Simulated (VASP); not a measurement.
# Al in VASP: relaxation of the atoms with PBEsol

Aim: the relaxation of the atoms of Al with PBEsol.

Program: VASP 6.6.1. These are calculated values, not measurements. Logs are shortened: lines on timing, memory, paths and dates and some standing lists are left out, and cuts for length are marked.

## (1) The cell of the first run

The cell holds a slab with vacuum, 10 atoms: a = 2.839 Å, b = 4.016 Å, c = 27.778 Å, α = 90.00°, β = 90.00°, γ = 90.00°.

## (2) Relaxation of the atoms, PBEsol

Contents of INCAR:

```
  PREC = Accurate
  ENCUT = 520
  EDIFF = 1E-6
  ISMEAR = 0
  SIGMA = 0.1
  LREAL = False
  LASPH = True
  NELM = 80
  ALGO = Normal
  ISIF = 2
  LWAVE = False
  LCHARG = False
  LDIPOL = True
  IDIPOL = 3
  DIPOL = 0.5 0.5 0.500
  GGA = PS
  IBRION = 2
  NSW = 80
  EDIFFG = -0.02
  KPAR = 4
```

Contents of KPOINTS:

```
regular mesh
0
Gamma
  12 9 1
```

Contents of POSCAR:

```
Al
1.0
    2.8394492333      0.0000000000      0.0000000000
    0.0000000000      4.0155876154      0.0000000000
    0.0000000000      0.0000000000     27.7775215498
Al
10
Direct
    0.5000000000      0.5000000000      0.2700024906
    0.0000000000      0.0000000000      0.3211130482
    0.5000000000      0.5000000000      0.3722236059
    0.0000000000      0.0000000000      0.4233341635
    0.5000000000      0.5000000000      0.4744447212
    0.0000000000      0.0000000000      0.5255552788
    0.5000000000      0.5000000000      0.5766658365
    0.0000000000      0.0000000000      0.6277763941
    0.5000000000      0.5000000000      0.6788869518
    0.0000000000      0.0000000000      0.7299975094
```

Potentials or basis: VASP PAW PBE potentials, release 64 (Al).

Command:

```console
> cat potpaw_PBE.64/Al/POTCAR > POTCAR
> mpirun -np 4 vasp_std > vasp.out
```

OUTCAR:

```text
PREC = Accurate
   ENCUT = 520
   EDIFF = 1E-6
   ISMEAR = 0
   LREAL = False
   LASPH = True
   NELM = 80
   ISIF = 2
   GGA = PS
   IBRION = 2
   NSW = 80
   EDIFFG = -0.02

 ion  position               nearest neighbor table
   1  0.500  0.500  0.270-   2 2.84   2 2.84   2 2.84   2 2.84   3 2.84
   2  0.000  0.000  0.321-   1 2.84   1 2.84   1 2.84   1 2.84   4 2.84   3 2.84   3 2.84   3 2.84
                             3 2.84
   3  0.500  0.500  0.372-   4 2.84   4 2.84   4 2.84   4 2.84   1 2.84   5 2.84   2 2.84   2 2.84
                             2 2.84   2 2.84
   4  0.000  0.000  0.423-   3 2.84   3 2.84   3 2.84   3 2.84   6 2.84   2 2.84   5 2.84   5 2.84
                             5 2.84   5 2.84
   5  0.500  0.500  0.474-   6 2.84   6 2.84   6 2.84   6 2.84   7 2.84   3 2.84   4 2.84   4 2.84
                             4 2.84   4 2.84
   6  0.000  0.000  0.526-   5 2.84   5 2.84   5 2.84   5 2.84   4 2.84   8 2.84   7 2.84   7 2.84
                             7 2.84   7 2.84
   7  0.500  0.500  0.577-   8 2.84   8 2.84   8 2.84   8 2.84   5 2.84   9 2.84   6 2.84   6 2.84
                             6 2.84   6 2.84
   8  0.000  0.000  0.628-   7 2.84   7 2.84   7 2.84   7 2.84  10 2.84   6 2.84   9 2.84   9 2.84
                             9 2.84   9 2.84
   9  0.500  0.500  0.679-  10 2.84  10 2.84  10 2.84  10 2.84   7 2.84   8 2.84   8 2.84   8 2.84
                             8 2.84
  10  0.000  0.000  0.730-   9 2.84   9 2.84   9 2.84   9 2.84   8 2.84

  LATTYP: Found a simple orthorhombic cell.
 ALAT       =     2.8394492333
 B/A-ratio  =     1.4142135624
 C/A-ratio  =     9.7827146279

  Lattice vectors:

 A1 = (   2.8394492333,   0.0000000000,   0.0000000000)
 A2 = (   0.0000000000,   4.0155876154,   0.0000000000)
 A3 = (   0.0000000000,   0.0000000000,  27.7775215498)

Analysis of symmetry for initial positions (statically):
=====================================================================
 Subroutine PRICEL returns:
 Original cell was already a primitive cell.

 Routine SETGRP: Setting up the symmetry group for a
 simple orthorhombic supercell.

 Subroutine GETGRP returns: Found  8 space group operations
 (whereof  4 operations were pure point group operations)
 out of a pool of  8 trial point group operations.

The static configuration has the point symmetry C_2v.
 The point group associated with its full space group is D_2h.

Analysis of symmetry for dynamics (positions and initial velocities):
=====================================================================
 Subroutine PRICEL returns:
 Original cell was already a primitive cell.

 Routine SETGRP: Setting up the symmetry group for a
 simple orthorhombic supercell.

 Subroutine GETGRP returns: Found  8 space group operations
 (whereof  4 operations were pure point group operations)
 out of a pool of  8 trial point group operations.

The dynamic configuration has the point symmetry C_2v.
 The point group associated with its full space group is D_2h.

 Subroutine INISYM returns: Found  8 space group operations
 (whereof  4 operations are pure point group operations),
 and found     1 'primitive' translations

----------------------------------------------------------------------------------------

                                     Primitive cell

  volume of cell :     316.7209

  direct lattice vectors                    reciprocal lattice vectors
     2.839449233  0.000000000  0.000000000     0.352180975  0.000000000  0.000000000
     0.000000000  4.015587615  0.000000000     0.000000000  0.249029556  0.000000000
     0.000000000  0.000000000 27.777521550     0.000000000  0.000000000  0.036000332

  length of vectors
     2.839449233  4.015587615 27.777521550     0.352180975  0.249029556  0.036000332

  position of ions in fractional coordinates (direct lattice)
     0.500000000  0.500000000  0.270002491
     0.000000000  0.000000000  0.321113048
     0.500000000  0.500000000  0.372223606
     0.000000000  0.000000000  0.423334164
     0.500000000  0.500000000  0.474444721
     0.000000000  0.000000000  0.525555279
     0.500000000  0.500000000  0.576665836
     0.000000000  0.000000000  0.627776394
[... 71 lines left out ...]
   total plane-waves  NPLWV = 151200
   dimension x,y,z NGX =    24 NGY =   30 NGZ =  210
   dimension x,y,z NGXF=    48 NGYF=   60 NGZF=  420
   ions per type =              10
   NGX,Y,Z   is equivalent  to a cutoff of  14.05, 12.42, 12.57 a.u.
   NGXF,Y,Z  is equivalent  to a cutoff of  28.10, 24.84, 25.14 a.u.
 SYSTEM =  unknown system
   PREC   = accura    normal or accurate (medium, high low for compatibility)
   ISTART =      0    job   : 0-new  1-cont  2-samecut
   ICHARG =      2    charge: 1-file 2-atom 10-const
   ISPIN  =      1    spin polarized calculation?
   LNONCOLLINEAR =      F non collinear calculations
   LSORBIT =      F    spin-orbit coupling
   LASPH  =      T    aspherical Exc in radial PAW
   ENCUT  =  520.0 eV  38.22 Ry    6.18 a.u.   5.28  7.47 51.65*2*pi/ulx,y,z
   NELM   =     80;   NELMIN=  2; NELMDL= -5     # of ELM steps
   EDIFF  = 0.1E-05   stopping-criterion for ELM
   LREAL  =      F    real-space projection
   EDIFFG = -.2E-01   stopping-criterion for IOM
   NSW    =     80    number of steps for IOM
   IBRION =      2    ionic relax: 0-MD 1-quasi-New 2-CG
   NFREE  =      1    steps in history (QN), initial steepest desc. (CG)
   ISIF   =      2    stress and relaxation
   ISYM   =      2    0-nonsym 1-usesym 2-fastsym
   POTIM  = 0.5000    time-step for ionic-motion
   TEBEG  =    0.0;   TEEND  =   0.0 temperature during run
   PSTRESS=    0.0 pullay stress
   NELECT =      30.0000    total number of electrons
   NUPDOWN=      -1.0000    fix difference up-down
   EMIN   =  10.00;   EMAX   =-10.00  energy-range for DOS
   EFERMI =   0.00;   METHOD = LEGACY
   ISMEAR =     0;   SIGMA  =   0.10  broadening in eV -4-tet -1-fermi 0-gaus
   EFERMI_NEDOS =   21; number of points for ismear=-14 and -15
   IALGO  =     38    algorithm
   IMIX   =      4    mixing-type and parameters
     AMIX     =   0.40;   BMIX     =  1.00
     AMIX_MAG =   1.60;   BMIX_MAG =  1.00
  volume/ion in A,a.u.               =      31.67       213.73
  Fermi-wavevector in a.u.,A,eV,Ry     =   0.746259  1.410225  7.577122  0.556903
  Thomas-Fermi vector in A             =   1.842039
   LORBIT       =      0    0 simple, 1 ext, 2 COOP (PROOUT), +10 PAW based schemes
   GGA     = PS    functional components
   LHFCALC =     F    Hartree Fock is set to
   AEXX    =    0.0000 exact exchange contribution
   IVDW    =     0    specifies the selected vdW correction
   LEPSILON=     F    determine dielectric tensor
   LRPA    =     F    only Hartree local field effects (RPA)
 conjugate gradient relaxation of ions
 non-spin polarized calculation
 Gauss-broadening in eV      SIGMA  =   0.10
  energy-cutoff  :      520.00
  volume of cell :      316.72
 maximum number of plane-waves:      8586
 NGX is ok and might be reduce to    24

--------------------------------------- Ionic step        1  -------------------------------------------

 number of electron      30.0000000 magnetization

 Free energy of the ion-electron system (eV)
  ---------------------------------------------------
  ext. energy  EPLUGINS =         0.00000000
  ---------------------------------------------------
  free energy    TOTEN  =       -39.26452871 eV

  energy without entropy =      -39.23956281  energy(sigma->0) =      -39.25204576

------------------------ aborting loop because EDIFF is reached ----------------------------------------

  FORCE on cell =-STRESS in cart. coord.  units (eV):
  Direction    XX          YY          ZZ          XY          YZ          ZX
  --------------------------------------------------------------------------------------
  -------------------------------------------------------------------------------------
  Total       -1.8021966     -2.7420550      0.2732134      0.0000000      0.0000000      0.0000000
  in kB       -9.1166661    -13.8710725      1.3820887      0.0000000      0.0000000      0.0000000
  external PRESSURE =      -7.2018833 kB  Pullay stress =       0.0000000 kB
[... 207 lines left out ...]
--------------------------------------- Ionic step        6  -------------------------------------------

 number of electron      30.0000000 magnetization

 dipolmoment           0.000000      0.000000      0.000000 electrons x Angstroem

------------------------ aborting loop because EDIFF is reached ----------------------------------------

  FORCE on cell =-STRESS in cart. coord.  units (eV):
  Direction    XX          YY          ZZ          XY          YZ          ZX
  --------------------------------------------------------------------------------------
  -------------------------------------------------------------------------------------
  Total       -1.4522506     -2.2445228      0.3375152      0.0000000      0.0000000      0.0000000
  in kB       -7.3464147    -11.3542357      1.7073683      0.0000000      0.0000000      0.0000000
  external PRESSURE =      -5.6644274 kB  Pullay stress =       0.0000000 kB
[... 31 lines left out ...]
--------------------------------------- Ionic step        7  -------------------------------------------

 number of electron      30.0000000 magnetization

 dipolmoment           0.000000      0.000000     -0.000000 electrons x Angstroem

 Free energy of the ion-electron system (eV)
  ---------------------------------------------------
  ext. energy  EPLUGINS =         0.00000000
  ---------------------------------------------------
  free energy    TOTEN  =       -39.29003647 eV

  energy without entropy =      -39.26465865  energy(sigma->0) =      -39.27734756

 E-fermi :   2.2030     XC(G=0):  -6.0260

 val. band max:        2.2016936239   @ k =   0.1667   0.1111   0.0000
 cond. band min:       2.2058546098   @ k =   0.0833   0.4444   0.0000
 fundamental gap:      0.0041609859
 Fermi energy:         2.2029621462

 k-point     1 :       0.0000    0.0000    0.0000
  band No.  band energies     occupation
      1      -8.8708      2.00000
      2      -8.4162      2.00000
      3      -7.5811      2.00000
      4      -6.5049      2.00000
      5      -5.1013      2.00000
      6      -3.4618      2.00000
[... 565 lines left out ...]
     20       5.0080      0.00000
     21       5.8212      0.00000

 [... further k-points ...]

------------------------ aborting loop because EDIFF is reached ----------------------------------------

 vacuum level on the upper side and lower side of the slab       (xc-potential included)        -0.120        -0.120

  FORCE on cell =-STRESS in cart. coord.  units (eV):
  Direction    XX          YY          ZZ          XY          YZ          ZX
  --------------------------------------------------------------------------------------
  -------------------------------------------------------------------------------------
  Total       -1.4649653     -2.2601479      0.3119660      0.0000000      0.0000000      0.0000000
  in kB       -7.4107338    -11.4332774      1.5781241      0.0000000      0.0000000      0.0000000
  external PRESSURE =      -5.7552957 kB  Pullay stress =       0.0000000 kB
[... 25 lines left out ...]
  FREE ENERGIE OF THE ION-ELECTRON SYSTEM (eV)
  ---------------------------------------------------
  free  energy   TOTEN  =       -39.2900364657 eV

  energy  without entropy=      -39.2646586466  energy(sigma->0) =      -39.27734756

 reached required accuracy - stopping structural energy minimisation

 vacuum level on the upper side and lower side of the slab         6.200         6.200
```

Wall time 11 min (4 MPI ranks of AMD EPYC 7R43 (Zen 3), shared host); peak memory 0.46 GiB.

What came out:

- Free energy: -39.2900 eV
- Energy gained by relaxing: 2.6 meV/atom
- Ionic steps: 7
- Largest force after relaxing: 0.015 eV/Å
- Band gap on the k mesh: zero (bands 15 and 16 overlap by 3.12 eV)

Forces in eV/Å, atoms in the order of the input:
```
Al   0.000  0.000 -0.015
Al   0.000  0.000 -0.008
Al   0.000  0.000  0.000
Al   0.000  0.000 -0.009
Al   0.000  0.000  0.002
Al   0.000  0.000 -0.002
Al   0.000  0.000  0.009
Al   0.000  0.000  0.000
Al   0.000  0.000  0.008
Al   0.000  0.000  0.015
```

Step by step:
| step | energy change (eV) | largest force (eV/Å) | pressure (GPa) |
| --- | --- | --- | --- |
| 1 | 0.0000 | 0.2040 | -0.72 |
| 2 | -0.0085 | 0.1669 | -0.70 |
| 3 | -0.0224 | 0.0546 | -0.62 |
| 4 | -0.0231 | 0.0828 | -0.59 |
| 5 | -0.0249 | 0.0413 | -0.58 |
| 6 | -0.0254 | 0.0201 | -0.57 |
| 7 | -0.0255 | 0.0155 | -0.58 |

Final structure:
```xyz
10
Lattice="2.8394 0.0000 0.0000 0.0000 4.0156 0.0000 0.0000 0.0000 27.7775" Properties=species:S:1:pos:R:3 pbc="T T T"
Al    1.4197    2.0078    7.5454
Al    0.0000    0.0000    8.8627
Al    1.4197    2.0078   10.3403
Al    0.0000    0.0000   11.7209
Al    1.4197    2.0078   13.1667
Al    0.0000    0.0000   14.6108
Al    1.4197    2.0078   16.0567
Al    0.0000    0.0000   17.4373
Al    1.4197    2.0078   18.9148
Al    0.0000    0.0000   20.2321
```

Levels at points of the mesh, in eV from the Fermi level:
| k point | band 12 | band 13 | band 14 | band 15 | band 16 | band 17 |
| --- | --- | --- | --- | --- | --- | --- |
| (0.00, 0.00, 0.00) | -1.41 | -0.95 | -0.62 | -0.50 | -0.12 | 0.72 |
| (0.50, 0.00, 0.00) | -1.08 | 0.48 | 0.48 | 1.41 | 1.41 | 1.82 |

Caveat: the PAW data sets were made with another functional, which shifts forces and pressure a little.
